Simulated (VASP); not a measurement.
**MoP: single point with PBE**

Crystal: MoP.

```
Mo P
1.0
     3.24104    0.00000    0.00000
    -1.62052    2.80683    0.00000
     0.00000    0.00000    3.19523
Mo P
1 1
Direct
  0.00000 0.00000 0.00000
  0.33333 0.66667 0.50000
```

```yaml
Program: VASP 6.6.1
Task: single point
Functional: PBE
Potentials_or_basis: VASP PAW PBE potentials, release 64 (Mo_sv, P)
Cutoff: 400 eV
k_mesh: 18 × 18 × 14
Occupations: gaussian, width 0.1 eV
Spin: non-collinear spin, zero start, spin-orbit coupling
Starting_moments: "[[0.0, 0.0, 0.0], [0.0, 0.0, 0.0]] μB"
Dipole_correction: no
k_mesh_for_the_DOS: 27 × 27 × 21
Occupations_for_the_DOS: tetrahedron
Further_INCAR_settings: ALGO = Normal; EDIFF = 1e-06; NBANDS = 31
```

```
Net moment                                            : 0.00 μB per cell
Valence electrons inside the program's atomic spheres : Mo 12.56; P 2.52
```

Moments on the atoms (μB; x, y, z):
```
Mo  0.00 0.00 0.00
P   0.00 0.00 0.00
```

It took 21 min on 1 thread of Oxide Virtual Turin-like Processor, on a shared host, peak memory 1.3 GiB.
